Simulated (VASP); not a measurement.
# Os (Fm-3m) in VASP: further runs, part 2 of 2

VASP 6.6.1. The steps go on from the part before.

### Step 3. Electric field gradients, PBE (volume scaled by 0.97)

INCAR

```
SYSTEM = Os
PREC     = Accurate       ! precision mode
ENCUT    = 520            ! plane-wave cutoff, eV
EDIFF    = 1E-8           ! SCF threshold, eV
ISMEAR   = -1             ! smearing method
SIGMA    = 0.05           ! smearing width, eV
LREAL    = .False.        ! projectors in reciprocal space
LASPH    = .True.         ! aspherical terms in the spheres
NELM     = 100            ! most SCF steps
ALGO     = Normal         ! electronic algorithm
ISIF     = 2              ! what is computed and relaxed
LWAVE    = .False.        ! write WAVECAR
LCHARG   = .False.        ! write CHGCAR
GGA      = PE             ! functional
LEFG     = .True.       
NBANDS   = 10             ! bands
```

KPOINTS

```
regular mesh
0
Gamma
  17 17 17
  0 0 0
```

POSCAR

```
Os
1.0
    0.0000000000      1.9087702774      1.9087702774
    1.9087702774      0.0000000000      1.9087702774
    1.9087702774      1.9087702774      0.0000000000
Os
1
Direct
    0.0000000000      0.0000000000      0.0000000000
```

Potentials or basis: VASP PAW PBE potentials, release 64 (Os).

Started as:

```bash
cat potpaw_PBE.64/Os/POTCAR > POTCAR
mpirun -np 1 vasp_std > vasp.out
```

OUTCAR:

```text
SYSTEM = Os
   PREC = Accurate
   ENCUT = 520
   EDIFF = 1E-8
   ISMEAR = -1
   LREAL = .False.
   LASPH = .True.
   NELM = 100
   ISIF = 2
   GGA = PE

 ion  position               nearest neighbor table
   1  0.000  0.000  0.000-

  LATTYP: Found a face centered cubic cell.
 ALAT       =     3.8175405548

  Lattice vectors:

 A1 = (   0.0000000000,   1.9087702774,   1.9087702774)
 A2 = (   1.9087702774,   0.0000000000,   1.9087702774)
 A3 = (   1.9087702774,   1.9087702774,   0.0000000000)

Analysis of symmetry for initial positions (statically):
=====================================================================
 Subroutine PRICEL returns:
 Original cell was already a primitive cell.

 Routine SETGRP: Setting up the symmetry group for a
 face centered cubic supercell.

 Subroutine GETGRP returns: Found 48 space group operations
 (whereof 48 operations were pure point group operations)
 out of a pool of 48 trial point group operations.

The static configuration has the point symmetry O_h .

Analysis of symmetry for dynamics (positions and initial velocities):
=====================================================================
 Subroutine PRICEL returns:
 Original cell was already a primitive cell.

 Routine SETGRP: Setting up the symmetry group for a
 face centered cubic supercell.

 Subroutine GETGRP returns: Found 48 space group operations
 (whereof 48 operations were pure point group operations)
 out of a pool of 48 trial point group operations.

The dynamic configuration has the point symmetry O_h .

 Subroutine INISYM returns: Found 48 space group operations
 (whereof 48 operations are pure point group operations),
 and found     1 'primitive' translations

----------------------------------------------------------------------------------------

                                     Primitive cell

  volume of cell :      13.9088

  direct lattice vectors                    reciprocal lattice vectors
     0.000000000  1.908770277  1.908770277    -0.261948756  0.261948756  0.261948756
     1.908770277  0.000000000  1.908770277     0.261948756 -0.261948756  0.261948756
     1.908770277  1.908770277  0.000000000     0.261948756  0.261948756 -0.261948756

  length of vectors
     2.699408814  2.699408814  2.699408814     0.453708555  0.453708555  0.453708555

  position of ions in fractional coordinates (direct lattice)
     0.000000000  0.000000000  0.000000000

  ion indices of the primitive-cell ions
   primitive index   ion index
                 1           1

----------------------------------------------------------------------------------------

 KPOINTS: regular mesh

Automatic generation of k-mesh.
 Grid dimensions read from file:
 generate k-points for:   17   17   17

 Generating k-lattice:
[... 68 lines left out ...]
   ISIF   =      2    stress and relaxation
   ISYM   =      2    0-nonsym 1-usesym 2-fastsym
   POTIM  = 0.5000    time-step for ionic-motion
   TEBEG  =    0.0;   TEEND  =   0.0 temperature during run
   PSTRESS=    0.0 pullay stress
   NELECT =       8.0000    total number of electrons
   NUPDOWN=      -1.0000    fix difference up-down
   EMIN   =  10.00;   EMAX   =-10.00  energy-range for DOS
   EFERMI =   0.00;   METHOD = LEGACY
   ISMEAR =    -1;   SIGMA  =   0.05  broadening in eV -4-tet -1-fermi 0-gaus
   EFERMI_NEDOS =   21; number of points for ismear=-14 and -15
   IALGO  =     38    algorithm
   IMIX   =      4    mixing-type and parameters
     AMIX     =   0.40;   BMIX     =  1.00
     AMIX_MAG =   1.60;   BMIX_MAG =  1.00
  volume/ion in A,a.u.               =      13.91        93.86
  Fermi-wavevector in a.u.,A,eV,Ry     =   1.361469  2.572804 25.219738  1.853598
  Thomas-Fermi vector in A             =   2.488043
   LORBIT       =      0    0 simple, 1 ext, 2 COOP (PROOUT), +10 PAW based schemes
   GGA     = PE    functional components
   LHFCALC =     F    Hartree Fock is set to
   AEXX    =    0.0000 exact exchange contribution
   IVDW    =     0    specifies the selected vdW correction
   LEPSILON=     F    determine dielectric tensor
   LRPA    =     F    only Hartree local field effects (RPA)
 non-spin polarized calculation
  energy-cutoff  :      520.00
  volume of cell :       13.91
 maximum number of plane-waves:       385
   NGX =  9   NGY =  9   NGZ =  9

 number of electron       7.9999999 magnetization

 Free energy of the ion-electron system (eV)
  ---------------------------------------------------
  ext. energy  EPLUGINS =         0.00000000
  ---------------------------------------------------
  free energy    TOTEN  =       -11.09219964 eV

  energy without entropy =      -11.08314849  energy(sigma->0) =      -11.08767407

 E-fermi :   9.4382     XC(G=0): -14.0899

 val. band max:        9.4330110887   @ k =   0.4118   0.2941   0.0588
 cond. band min:       9.4390984845   @ k =   0.4706   0.2941   0.0000
 fundamental gap:      0.0060873958
 Fermi energy:         9.4382305747

 k-point     1 :       0.0000    0.0000    0.0000
  band No.  band energies     occupation
      1      -1.4426      2.00000
      2       6.4060      2.00000
      3       6.4060      2.00000
      4       6.4060      2.00000
      5       9.4882      0.53818
      6       9.4882      0.53818
      7      23.6816      0.00000
      8      29.5406      0.00000
      9      29.5406      0.00000
     10      29.5406      0.00000
[... 287 lines left out ...]
 k-point    24 :      -0.1176    0.0588    0.0000
  band No.  band energies     occupation
      1      -0.4569      2.00000
      2       5.8385      2.00000
      3       6.8109      2.00000
      4       6.8424      2.00000
      5       8.9536      1.99988
      6       9.5653      0.14605
      7      25.4056      0.00000
      8      26.6869      0.00000
      9      30.3634      0.00000
     10      31.7848      0.00000

 [... further k-points ...]

------------------------ aborting loop because EDIFF is reached ----------------------------------------

  FORCE on cell =-STRESS in cart. coord.  units (eV):
  Direction    XX          YY          ZZ          XY          YZ          ZX
  --------------------------------------------------------------------------------------
  -------------------------------------------------------------------------------------
  Total        1.1231928      1.1231928      1.1231928      0.0000000     -0.0000000      0.0000000
  in kB      129.3820114    129.3820114    129.3820114      0.0000000     -0.0000000      0.0000000
  external PRESSURE =     129.3820114 kB  Pullay stress =       0.0000000 kB

 VOLUME and BASIS-vectors are now :
 -----------------------------------------------------------------------------
  energy-cutoff  :      520.00
  volume of cell :       13.91
      direct lattice vectors                 reciprocal lattice vectors
     0.000000000  1.908770277  1.908770277    -0.261948756  0.261948756  0.261948756
     1.908770277  0.000000000  1.908770277     0.261948756 -0.261948756  0.261948756
     1.908770277  1.908770277  0.000000000     0.261948756  0.261948756 -0.261948756

 POSITION                                       TOTAL-FORCE (eV/Angst)
 -----------------------------------------------------------------------------------
      0.00000      0.00000      0.00000        -0.000000     -0.000000     -0.000000
 -----------------------------------------------------------------------------------
    total drift:                                0.000000      0.000000      0.000000

  FREE ENERGIE OF THE ION-ELECTRON SYSTEM (eV)
  ---------------------------------------------------
  free  energy   TOTEN  =       -11.0921996442 eV

  energy  without entropy=      -11.0831484917  energy(sigma->0) =      -11.08767407

 Electric field gradients (V/A^2)
---------------------------------------------------------------------
 ion       V_xx      V_yy      V_zz      V_xy      V_xz      V_yz
---------------------------------------------------------------------
   1       0.000    -0.000    -0.000    -0.000    -0.000    -0.000
---------------------------------------------------------------------

 Electric field gradients after diagonalization (V/A^2)
 (convention: |V_zz| > |V_xx| > |V_yy|)
----------------------------------------------------------------------
 ion       V_xx      V_yy      V_zz     asymmetry (V_yy - V_xx)/ V_zz
----------------------------------------------------------------------
   1       0.000     0.000    -0.000       0.000
----------------------------------------------------------------------

           NMR quadrupolar parameters

 Cq : quadrupolar parameter    Cq=e*Q*V_zz/h
 eta: asymmetry parameters     (V_yy - V_xx)/ V_zz
 Q  : nuclear electric quadrupole moment in mb (millibarn)
----------------------------------------------------------------------
 ion       Cq(MHz)       eta       Q (mb)
----------------------------------------------------------------------
   1      -0.000       0.000       1.000
----------------------------------------------------------------------
```

It took 16 s on 1 thread of Intel Xeon Platinum 8259CL at 2.50GHz (Skylake/Cascade Lake), shared host; peak memory 0.14 GiB.

Results:

| Quantity | Value |
| --- | --- |
| Free energy | -11.0922 eV |
| Pressure | 12.9 GPa |
| Band gap on the k mesh | zero (band 4 reaches 11.87 eV, above the bottom of band 5 at 7.89 eV) |

Levels at points of the mesh, in eV from the Fermi level:
```csv
k point,band 1,band 2,band 3,band 4,band 5,band 6,band 7,band 8,band 9
"(0.00, 0.00, 0.00)",-10.88,-3.03,-3.03,-3.03,0.05,0.05,14.24,20.10,20.10
```

Caveat: without QUAD_EFG the Cq values of the log hold for a quadrupole moment of 1 mb, not for the nuclei; spin-orbit coupling is left out, which moves the levels of the heavy elements.
